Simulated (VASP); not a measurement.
# Ni (P6_3/mmc) in VASP: a series of runs, part 2 of 3

VASP 6.6.1.

## Step 3: Relaxation of cell and atoms, PBEsol

This run uses another cell than the first one, of 13.27 Å³/atom, 1.276 times its volume.

The input, INCAR:

```
PREC = Accurate ; ENCUT = 600
EDIFF = 1E-6 ; ISMEAR = 0
SIGMA = 0.1 ; LREAL = F
LASPH = T ; NELM = 100
ALGO = Normal ; ISIF = 3
LWAVE = F ; LCHARG = F
GGA = PS ; IBRION = 2
NSW = 100 ; EDIFFG = -0.01
```

The input, KPOINTS:

```
Automatic mesh
0
Gamma
  15 15 12
```

The input, POSCAR:

```
Ni
1.0
    3.7930288261      0.0000000000      0.0000000000
   -1.8965144131      3.2848593207      0.0000000000
    0.0000000000      0.0000000000      4.2603870754
Ni
4
Direct
    0.0000000000      0.0000000000      0.2500000000
    0.0000000000      0.0000000000      0.7500000000
    0.3333333333      0.6666666667      0.7500000000
    0.6666666667      0.3333333333      0.2500000000
```

Potentials or basis: VASP PAW PBE potentials, release 64 (Ni).

Started as:

```console
$ cat potpaw_PBE.64/Ni/POTCAR > POTCAR
$ mpirun -np 1 vasp_std > vasp.out
```

OUTCAR:

```text
PREC = Accurate
   ENCUT = 600
   EDIFF = 1E-6
   ISMEAR = 0
   LREAL = F
   LASPH = T
   NELM = 100
   ISIF = 3
   GGA = PS
   IBRION = 2
   NSW = 100
   EDIFFG = -0.01

 ion  position               nearest neighbor table
   1  0.000  0.000  0.250-   2 2.13   2 2.13   4 2.19   4 2.19   4 2.19   3 3.06   3 3.06   3 3.06
                             3 3.06   3 3.06   3 3.06
   2  0.000  0.000  0.750-   1 2.13   1 2.13   3 2.19   3 2.19   3 2.19   4 3.06   4 3.06   4 3.06
                             4 3.06   4 3.06   4 3.06
   3  0.333  0.667  0.750-   2 2.19   2 2.19   2 2.19   4 3.06   4 3.06   4 3.06   4 3.06   1 3.06
                             1 3.06   1 3.06   1 3.06   1 3.06   1 3.06   4 3.06   4 3.06
   4  0.667  0.333  0.250-   1 2.19   1 2.19   1 2.19   3 3.06   3 3.06   3 3.06   3 3.06   2 3.06
                             2 3.06   2 3.06   2 3.06   2 3.06   2 3.06   3 3.06   3 3.06

  LATTYP: Found a hexagonal cell.
 ALAT       =     3.7930288261
 C/A-ratio  =     1.1232150534

  Lattice vectors:

 A1 = (   3.7930288261,   0.0000000000,   0.0000000000)
 A2 = (  -1.8965144131,   3.2848593207,   0.0000000000)
 A3 = (   0.0000000000,   0.0000000000,   4.2603870754)

Analysis of symmetry for initial positions (statically):
=====================================================================
[... 233 lines left out ...]

 k-point     1 :       0.0000    0.0000    0.0000
  band No.  band energies     occupation
      1      -1.0385      2.00000
      2       2.7734      2.00000
      3       3.3051      2.00000
      4       3.3780      2.00000
      5       3.3780      2.00000
      6       4.2316      2.00000
[... 637 lines left out ...]
     23       7.1738      0.00000
     24      11.9558      0.00000

 [... further k-points ...]

------------------------ aborting loop because EDIFF is reached ----------------------------------------

  FORCE on cell =-STRESS in cart. coord.  units (eV):
  Direction    XX          YY          ZZ          XY          YZ          ZX
  --------------------------------------------------------------------------------------
  -------------------------------------------------------------------------------------
  Total       -0.0158051     -0.0158051      0.0343153      0.0000000     -0.0000000      0.0000000
  in kB       -0.4776121     -0.4776121      1.0369735      0.0000000     -0.0000000      0.0000000
  external PRESSURE =       0.0272498 kB  Pullay stress =       0.0000000 kB

 VOLUME and BASIS-vectors are now :
 -----------------------------------------------------------------------------
  energy-cutoff  :      600.00
  volume of cell :       53.02
      direct lattice vectors                 reciprocal lattice vectors
     3.795509021 -0.000000000  0.000000000     0.263469272  0.152114055  0.000000000
    -1.897754511  3.287007233 -0.000000000     0.000000000  0.304228111  0.000000000
     0.000000000  0.000000000  4.249722152     0.000000000  0.000000000  0.235309501

 POSITION                                       TOTAL-FORCE (eV/Angst)
 -----------------------------------------------------------------------------------
      0.00000      0.00000      1.06243         0.000000      0.000000     -0.000000
      1.89775      3.28701      3.18729        -0.000000     -0.000000      0.000000
     -0.00000      2.19134      3.18729        -0.000000      0.000000      0.000000
      1.89775      1.09567      1.06243         0.000000      0.000000     -0.000000
 -----------------------------------------------------------------------------------
    total drift:                               -0.000000      0.000000      0.000000

  FREE ENERGIE OF THE ION-ELECTRON SYSTEM (eV)
  ---------------------------------------------------
  free  energy   TOTEN  =       -20.3817448621 eV

  energy  without entropy=      -20.3326458645  energy(sigma->0) =      -20.35719536

 reached required accuracy - stopping structural energy minimisation
```

OSZICAR:

```text
N       E                     dE             d eps       ncg     rms          rms(c)
DAV:   1     0.261231764003E+03    0.26123E+03   -0.20568E+04  9072   0.255E+03
DAV:   2    -0.752374895869E+01   -0.26876E+03   -0.26356E+03  9184   0.410E+02
DAV:   3    -0.235290064853E+02   -0.16005E+02   -0.15520E+02 10304   0.132E+02
[... 18 lines left out ...]
DAV:   4    -0.203819188443E+02    0.10234E-02   -0.49050E-03 10728   0.128E+00    0.924E-02
DAV:   5    -0.203817640261E+02    0.15482E-03   -0.61825E-04  9824   0.272E-01    0.454E-02
DAV:   6    -0.203817458980E+02    0.18128E-04   -0.89076E-05 10536   0.144E-01    0.110E-02
DAV:   7    -0.203817453176E+02    0.58040E-06   -0.11461E-05  9496   0.422E-02    0.711E-03
DAV:   8    -0.203817448621E+02    0.45546E-06   -0.85423E-07  4624   0.131E-02
   2 F= -.20381745E+02 E0= -.20357195E+02  d E =-.226865E-03
```

CONTCAR:

```text
Ni
   1.00000000000000
     3.7955090211910427   -0.0000000000000378    0.0000000000000000
    -1.8977545106455866    3.2870072326552244   -0.0000000000000000
     0.0000000000000000    0.0000000000000000    4.2497221524129101
  Ni
     4
Direct
     0.0000000000000000    0.0000000000000000    0.2500000000000000
     1.0000000000000000    1.0000000000000000    0.7500000000000000
     0.3333333332999970    0.6666666667000030    0.7500000000000000
     0.6666666667000030    0.3333333332999970    0.2500000000000000

  0.00000000E+00  0.00000000E+00  0.00000000E+00
  0.00000000E+00  0.00000000E+00  0.00000000E+00
  0.00000000E+00  0.00000000E+00  0.00000000E+00
  0.00000000E+00  0.00000000E+00  0.00000000E+00
```

Wall time 6.4 min (1 thread of Intel Xeon Platinum 8259CL at 2.50GHz (Skylake/Cascade Lake), shared host); peak memory 0.35 GiB.

Results:

- Free energy: -20.3817 eV
- Relaxed volume: 13.25 Å³/atom
- Relaxed cell: a = 3.796 Å, b = 3.796 Å, c = 4.250 Å, α = 90.00°, β = 90.00°, γ = 120.00°
- Space group after relaxing (to 0.05 Å): P6_3/mmc (No. 194)
- Energy gained by relaxing: 0.1 meV/atom
- Ionic steps: 2
- Pressure after relaxing: 0.0 GPa
- Band gap on the k mesh: zero (band 20 reaches 6.97 eV, above the bottom of band 21 at 6.11 eV)

Stress tensor (GPa, compression positive):
```
-0.05  0.00  0.00
 0.00 -0.05  0.00
 0.00  0.00  0.10
```

Step by step:
| step | energy change (eV) | largest force (eV/Å) | pressure (GPa) | volume (Å³) |
| --- | --- | --- | --- | --- |
| 1 | 0.0000 | 0.0000 | -0.10 | 53.08 |
| 2 | -0.0002 | 0.0000 | 0.00 | 53.02 |

Final structure:
```
Ni
1.0
     3.79551    0.00000    0.00000
    -1.89775    3.28701    0.00000
     0.00000    0.00000    4.24972
Ni
4
Direct
  0.00000 0.00000 0.25000
  0.00000 0.00000 0.75000
  0.33333 0.66667 0.75000
  0.66667 0.33333 0.25000
```

Caveat: the PAW data sets were made with another functional, which shifts forces and pressure a little; the run has no spin polarisation.

(Continued in part 3 of 3.)
